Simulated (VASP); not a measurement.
# Mg (P-3m1) in VASP: single point with PBEsol

Aim: the single point of Mg with PBEsol.

Everything below comes from runs of VASP 6.6.1. Logs are shortened: lines on timing, memory, paths and dates and some standing lists are left out, and cuts for length are marked.

### 1 The cell of the first run

Symmetry: P-3m1, No. 164, trigonal system. Conventional cell: a = 4.770 Å, b = 4.770 Å, c = 8.100 Å, α = 90.00°, β = 90.00°, γ = 120.00°. Within 4.5 Å of Mg (site symmetry 3m) lie 3 Mg at 3.42 Å.

### 2 Single point, PBEsol

File INCAR:

```
PREC     = Accurate       # precision mode
ENCUT    = 600            # plane-wave cutoff, eV
EDIFF    = 1E-6           # SCF threshold, eV
ISMEAR   = -1             # smearing method
SIGMA    = 0.1            # smearing width, eV
LREAL    = False          # projectors in reciprocal space
LASPH    = True           # aspherical terms in the spheres
NELM     = 120            # most SCF steps
ALGO     = Normal         # electronic algorithm
ISIF     = 2              # what is computed and relaxed
LWAVE    = False          # write WAVECAR
LCHARG   = False          # write CHGCAR
GGA      = PS             # functional
NBANDS   = 9              # bands
GGA_COMPAT= False
```

File KPOINTS:

```
regular mesh
0
Gamma
  6 6 4
```

File POSCAR:

```
Mg
1.0
    4.7700000000      0.0000000000      0.0000000000
   -2.3850000000      4.1309410000      0.0000000000
    0.0000000000      0.0000000000      8.1000000000
Mg
2
Direct
    0.3333333333      0.6666666667      0.6247000000
    0.6666666667      0.3333333333      0.3753000000
```

Potentials or basis: VASP PAW PBE potentials, release 64 (Mg).

On the command line:

```sh
$ cat potpaw_PBE.64/Mg/POTCAR > POTCAR
$ mpirun -np 1 vasp_std > vasp.out
```

OUTCAR:

```text
PREC = Accurate
   ENCUT = 600
   EDIFF = 1E-6
   ISMEAR = -1
   LREAL = False
   LASPH = True
   NELM = 120
   ISIF = 2
   GGA = PS

 ion  position               nearest neighbor table
   1  0.333  0.667  0.625-   2 3.42   2 3.42   2 3.42
   2  0.667  0.333  0.375-   1 3.42   1 3.42   1 3.42

  LATTYP: Found a hexagonal cell.
 ALAT       =     4.7700000000
 C/A-ratio  =     1.6981132075

  Lattice vectors:

 A1 = (   4.7700000000,   0.0000000000,   0.0000000000)
 A2 = (  -2.3850000000,   4.1309410000,   0.0000000000)
 A3 = (   0.0000000000,   0.0000000000,   8.1000000000)

Analysis of symmetry for initial positions (statically):
=====================================================================
 Subroutine PRICEL returns:
 Original cell was already a primitive cell.

 Routine SETGRP: Setting up the symmetry group for a
 hexagonal supercell.

 Subroutine GETGRP returns: Found 12 space group operations
 (whereof 12 operations were pure point group operations)
 out of a pool of 24 trial point group operations.

The static configuration has the point symmetry D_3d.

Analysis of symmetry for dynamics (positions and initial velocities):
=====================================================================
 Subroutine PRICEL returns:
 Original cell was already a primitive cell.

 Routine SETGRP: Setting up the symmetry group for a
 hexagonal supercell.

 Subroutine GETGRP returns: Found 12 space group operations
 (whereof 12 operations were pure point group operations)
 out of a pool of 24 trial point group operations.

The dynamic configuration has the point symmetry D_3d.

 Subroutine INISYM returns: Found 12 space group operations
 (whereof 12 operations are pure point group operations),
 and found     1 'primitive' translations

----------------------------------------------------------------------------------------

                                     Primitive cell

  volume of cell :     159.6072

  direct lattice vectors                    reciprocal lattice vectors
     4.770000000  0.000000000  0.000000000     0.209643606  0.121037797  0.000000000
    -2.385000000  4.130941000  0.000000000     0.000000000  0.242075595  0.000000000
     0.000000000  0.000000000  8.100000000     0.000000000  0.000000000  0.123456790

  length of vectors
     4.770000000  4.769999848  8.100000000     0.242075587  0.242075595  0.123456790

  position of ions in fractional coordinates (direct lattice)
     0.333333333  0.666666667  0.624700000
     0.666666667  0.333333333  0.375300000

  ion indices of the primitive-cell ions
   primitive index   ion index
                 1           1
                 2           2

----------------------------------------------------------------------------------------

 KPOINTS: regular mesh

Automatic generation of k-mesh.
 Grid dimensions read from file:
 generate k-points for:    6    6    4

 Generating k-lattice:

  Cartesian coordinates                     Fractional coordinates (reciprocal lattice)
     0.034940601  0.020172966  0.000000000     0.166666667  0.000000000  0.000000000
     0.000000000  0.040345932  0.000000000     0.000000000  0.166666667  0.000000000
     0.000000000  0.000000000  0.030864198     0.000000000  0.000000000  0.250000000

  Length of vectors
     0.040345931  0.040345932  0.030864198

  Shift w.r.t. Gamma in fractional coordinates (k-lattice)
     0.000000000  0.000000000  0.000000000

 Subroutine IBZKPT returns following result:
 ===========================================

 Found     24 irreducible k-points:

 Following reciprocal coordinates:
            Coordinates               Weight
  0.000000  0.000000  0.000000      1.000000
  0.166667  0.000000  0.000000      6.000000
  0.333333  0.000000  0.000000      6.000000
  0.500000  0.000000  0.000000      3.000000
  0.166667  0.166667  0.000000      6.000000
  0.333333  0.166667  0.000000     12.000000
[... 16 lines left out ...]
  0.333333  0.166667  0.500000     12.000000
  0.333333  0.333333  0.500000      2.000000
   k-points           NKPTS =     24   k-points in BZ     NKDIM =     24   number of bands    NBANDS=      9
   number of dos      NEDOS =    301   number of ions     NIONS =      2
   total plane-waves  NPLWV = 112000
   dimension x,y,z NGX =    40 NGY =   40 NGZ =   70
   dimension x,y,z NGXF=    80 NGYF=   80 NGZF=  140
   ions per type =               2
   NGX,Y,Z   is equivalent  to a cutoff of  13.94, 13.94, 14.37 a.u.
   NGXF,Y,Z  is equivalent  to a cutoff of  27.88, 27.88, 28.73 a.u.
 SYSTEM =  unknown system
   PREC   = accura    normal or accurate (medium, high low for compatibility)
   ISTART =      0    job   : 0-new  1-cont  2-samecut
   ICHARG =      2    charge: 1-file 2-atom 10-const
   ISPIN  =      1    spin polarized calculation?
   LNONCOLLINEAR =      F non collinear calculations
   LSORBIT =      F    spin-orbit coupling
   LASPH  =      T    aspherical Exc in radial PAW
   ENCUT  =  600.0 eV  44.10 Ry    6.64 a.u.   9.53  9.53 16.18*2*pi/ulx,y,z
   NELM   =    120;   NELMIN=  2; NELMDL= -5     # of ELM steps
   EDIFF  = 0.1E-05   stopping-criterion for ELM
   LREAL  =      F    real-space projection
   EDIFFG = 0.1E-04   stopping-criterion for IOM
   NSW    =      0    number of steps for IOM
   IBRION =     -1    ionic relax: 0-MD 1-quasi-New 2-CG
   NFREE  =      0    steps in history (QN), initial steepest desc. (CG)
   ISIF   =      2    stress and relaxation
   ISYM   =      2    0-nonsym 1-usesym 2-fastsym
   POTIM  = 0.5000    time-step for ionic-motion
   TEBEG  =    0.0;   TEEND  =   0.0 temperature during run
   PSTRESS=    0.0 pullay stress
   NELECT =       4.0000    total number of electrons
   NUPDOWN=      -1.0000    fix difference up-down
   EMIN   =  10.00;   EMAX   =-10.00  energy-range for DOS
   EFERMI =   0.00;   METHOD = LEGACY
   ISMEAR =    -1;   SIGMA  =   0.10  broadening in eV -4-tet -1-fermi 0-gaus
   EFERMI_NEDOS =   21; number of points for ismear=-14 and -15
   IALGO  =     38    algorithm
   IMIX   =      4    mixing-type and parameters
     AMIX     =   0.40;   BMIX     =  1.00
     AMIX_MAG =   1.60;   BMIX_MAG =  1.00
  volume/ion in A,a.u.               =      79.80       538.54
  Fermi-wavevector in a.u.,A,eV,Ry     =   0.479083  0.905335  3.122815  0.229520
  Thomas-Fermi vector in A             =   1.475908
   LORBIT       =      0    0 simple, 1 ext, 2 COOP (PROOUT), +10 PAW based schemes
   GGA     = PS    functional components
   LHFCALC =     F    Hartree Fock is set to
   AEXX    =    0.0000 exact exchange contribution
   IVDW    =     0    specifies the selected vdW correction
   LEPSILON=     F    determine dielectric tensor
   LRPA    =     F    only Hartree local field effects (RPA)
 non-spin polarized calculation
  energy-cutoff  :      600.00
  volume of cell :      159.61
 maximum number of plane-waves:      5396
 NGX is ok and might be reduce to    40
   NGX = 19   NGY = 19   NGZ = 33

 number of electron       4.0000000 magnetization

 Free energy of the ion-electron system (eV)
  ---------------------------------------------------
  ext. energy  EPLUGINS =         0.00000000
  ---------------------------------------------------
  free energy    TOTEN  =        -1.10662950 eV

  energy without entropy =       -1.08889039  energy(sigma->0) =       -1.09775994

 E-fermi :  -1.5568     XC(G=0):  -4.8310

 val. band max:       -1.7765080459   @ k =   0.1667   0.1667   0.0000
 cond. band min:      -1.4187236292   @ k =   0.3333   0.3333   0.0000
 fundamental gap:      0.3577844167
 Fermi energy:        -1.5567994808

 k-point     1 :       0.0000    0.0000    0.0000
  band No.  band energies     occupation
      1      -5.2995      2.00000
      2      -2.3171      1.99900
      3      -0.5195      0.00006
      4       2.1970      0.00000
      5       2.1970      0.00000
      6       3.4923      0.00000
      7       3.4923      0.00000
      8       3.6235      0.00000
      9       4.6572      0.00000

 k-point     2 :       0.1667    0.0000    0.0000
  band No.  band energies     occupation
      1      -5.0671      2.00000
      2      -2.1118      1.99225
      3      -0.3021      0.00001
      4       0.5658      0.00000
      5       1.6105      0.00000
      6       2.6939      0.00000
      7       3.7431      0.00000
      8       4.0923      0.00000
      9       4.7797      0.00000

 k-point     3 :       0.3333    0.0000    0.0000
  band No.  band energies     occupation
      1      -4.3857      2.00000
      2      -1.8272      1.87452
      3      -1.0054      0.00803
      4       0.2765      0.00000
      5       1.0131      0.00000
      6       1.5421      0.00000
      7       2.4261      0.00000
      8       3.3029      0.00000
      9       3.9333      0.00000

 k-point     4 :       0.5000    0.0000    0.0000
  band No.  band energies     occupation
      1      -3.5663      2.00000
      2      -2.7964      1.99999
      3      -0.5316      0.00007
      4       0.1235      0.00000
      5       0.8029      0.00000
      6       1.4774      0.00000
      7       1.7922      0.00000
      8       2.3376      0.00000
      9       3.7654      0.00000
[... 205 lines left out ...]
 k-point    22 :       0.1667    0.1667    0.5000
  band No.  band energies     occupation
      1      -4.5730      2.00000
      2      -2.0877      1.99016
      3      -0.5104      0.00006
      4       0.2480      0.00000
      5       1.0639      0.00000
      6       2.5785      0.00000
      7       2.6869      0.00000
      8       2.8834      0.00000
      9       4.1512      0.00000

 k-point    23 :       0.3333    0.1667    0.5000
  band No.  band energies     occupation
      1      -3.7103      2.00000
      2      -2.2849      1.99862
      3      -0.9929      0.00709
      4      -0.3960      0.00002
      5       0.3693      0.00000
      6       1.8688      0.00000
      7       2.8098      0.00000
      8       3.6719      0.00000
      9       3.8525      0.00000

 k-point    24 :       0.3333    0.3333    0.5000
  band No.  band energies     occupation
      1      -2.8467      2.00000
      2      -2.8467      2.00000
      3      -1.3744      0.27782
      4      -0.1062      0.00000
      5      -0.1062      0.00000
      6       1.0059      0.00000
      7       3.4918      0.00000
      8       3.4918      0.00000
      9       4.7754      0.00000

------------------------ aborting loop because EDIFF is reached ----------------------------------------

  FORCE on cell =-STRESS in cart. coord.  units (eV):
  Direction    XX          YY          ZZ          XY          YZ          ZX
  --------------------------------------------------------------------------------------
  -------------------------------------------------------------------------------------
  Total       -1.7551900     -1.7551899     -0.6753663      0.0000000      0.0000000     -0.0000000
  in kB      -17.6190437    -17.6190422     -6.7794986      0.0000000      0.0000000     -0.0000000
  external PRESSURE =     -14.0058615 kB  Pullay stress =       0.0000000 kB

 VOLUME and BASIS-vectors are now :
 -----------------------------------------------------------------------------
  energy-cutoff  :      600.00
  volume of cell :      159.61
      direct lattice vectors                 reciprocal lattice vectors
     4.770000000  0.000000000  0.000000000     0.209643606  0.121037797  0.000000000
    -2.385000000  4.130941000  0.000000000     0.000000000  0.242075595  0.000000000
     0.000000000  0.000000000  8.100000000     0.000000000  0.000000000  0.123456790

 POSITION                                       TOTAL-FORCE (eV/Angst)
 -----------------------------------------------------------------------------------
     -0.00000      2.75396      5.06007        -0.000000     -0.000000     -0.259216
      2.38500      1.37698      3.03993         0.000000      0.000000      0.259216
 -----------------------------------------------------------------------------------
    total drift:                               -0.000000     -0.000000      0.000000

  FREE ENERGIE OF THE ION-ELECTRON SYSTEM (eV)
  ---------------------------------------------------
  free  energy   TOTEN  =        -1.1066294958 eV

  energy  without entropy=       -1.0888903882  energy(sigma->0) =       -1.09775994
```

It took 44 s on 1 thread of Intel Xeon 8259CL, shared host; peak memory 0.31 GiB.

What came out:

```yaml
Free_energy: -1.1066 eV
Pressure: -1.4 GPa
Largest_force: 0.259 eV/Å
Band_gap_on_the_k_mesh: 0.36 eV (least direct gap 0.79 eV)
```

Forces in eV/Å, atoms in the order of the input:
```
Mg   0.000  0.000 -0.259
Mg   0.000  0.000  0.259
```

Stress tensor (GPa, compression positive):
```
-1.76  0.00  0.00
 0.00 -1.76  0.00
 0.00  0.00 -0.68
```

Levels at points of the mesh, in eV from the valence-band top:
| k point | band 1 | band 2 | band 3 | band 4 | band 5 | band 6 | band 7 |
| --- | --- | --- | --- | --- | --- | --- | --- |
| (0.00, 0.00, 0.00) | -3.52 | -0.54 | 1.26 | 3.97 | 3.97 | 5.27 | 5.27 |
| (0.50, 0.00, 0.00) | -1.79 | -1.02 | 1.24 | 1.90 | 2.58 | 3.25 | 3.57 |
| (0.00, 0.00, 0.50) | -3.49 | -0.91 | 2.52 | 3.91 | 3.99 | 3.99 | 5.29 |
| (0.50, 0.00, 0.50) | -1.76 | -0.99 | 0.93 | 1.58 | 2.60 | 3.80 | 4.18 |

Caveat: the PAW data sets were made with another functional, which shifts forces and pressure a little. A k mesh can miss the band edges.
